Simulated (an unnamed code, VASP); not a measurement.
# Fe: VASP beside the unnamed code

File INCAR:

```
SYSTEM = Fe
  PREC = Accurate
  ENCUT = 520
  EDIFF = 1E-8
  ISMEAR = -1
  SIGMA = 0.05
  LREAL = .FALSE.
  LASPH = .TRUE.
  NELM = 200
  ALGO = Normal
  ISIF = 2
  LWAVE = .FALSE.
  LCHARG = .FALSE.
  ISPIN = 2
  MAGMOM = 3
  LORBIT = 11
  LMAXMIX = 4
  GGA = PE
  LEFG = .TRUE.
  NBANDS = 14
  GGA_COMPAT = .FALSE.
```

The input KPOINTS:

```
Automatic mesh
0
G
  16 16 16
  0 0 0
```

File POSCAR:

```
Fe
1.0
    0.0000000000      1.9417396906      2.0044072656
    1.4984397099      0.0000000000      2.0044072656
    1.4984397099      1.9417396906      0.0000000000
Fe
1
Direct
    0.0000000000      0.0000000000      0.0000000000
```

Input for the unnamed code:

```yaml
crystal:
  lattice:
    - [0.0, 1.9417396906, 2.0044072656]
    - [1.4984397099, 0.0, 2.0044072656]
    - [1.4984397099, 1.9417396906, 0.0]
  atoms:
    - { symbol: Fe, position: [0.0, 0.0, 0.0], spin: 3.0 }
magnetization:
  spin_polarized: true
kpoints:
  mp_grid: { grid: [16, 16, 16] }
scf:
  occupations: { method: fermi_dirac, width: 0.05 }
hamiltonian:
  xc: pbe
  pseudopotentials: { kind: all_electron, datasets: crystal }
output:
  forces: true
  stress: true
  eigenvalues: true
  efg: { contact_densities: true }
```

Change from the starting cell: zz strain of +2 %, crystal datasets.

Alike in both runs: task electric field gradients; functional PBE; k mesh 16 × 16 × 16; occupations fermi-dirac, width 0.05 eV; collinear spin.

|  | VASP | unnamed code |
| --- | --- | --- |
| version | VASP 6.6.1 | unnamed code |
| potentials or method | VASP PAW PBE potentials, release 64 (Fe), cutoff 520 eV | all-electron PAW with datasets made for the crystal, scalar-relativistic |

The unnamed code gave:

| Property | Result |
| --- | --- |
| pressure (GPa) | -4.0 |
| traceless stress, the component that is largest in VASP (GPa) | -4.43 |
| net moment per atom (μB) | 2.24 |
| size of the moment on the site where the two differ most (μB) | 2.29 |
| size of Vzz on the site where it differs most (V/Å²) | 6.2 |

Problem. Estimate VASP's values.

Solution. Pressure (GPa): -3.7; traceless stress, the component that is largest in VASP (GPa): -4.41; net moment per atom (μB): 2.27; size of the moment on the site where the two differ most (μB): 2.27; size of Vzz on the site where it differs most (V/Å²): 5.3.

Site moments also hang on the region over which each program counts them. The unnamed code ran all-electron here, and VASP with PAW potentials. The unnamed code's warnings: printed levels off.

Run times:

|  | VASP | unnamed code |
| --- | --- | --- |
| wall time | not given | 57 s |
| run on | 1 core | 1 thread |
| processor | virtual AMD Turin | Intel Xeon Platinum 8488C (Sapphire Rapids) |
| launch command | `mpirun -np 1 vasp_std > vasp.out` | `dft run input.yaml --threads 1 --pin off --max-ram 3072MiB --backend cpu --events-out ev --progress --plain --runs-dir out` |

Each time is that of a single run on a shared host, so it is rough. A time includes anything else that the run computed. The unnamed code was a development build. These times show the scale of the cost.
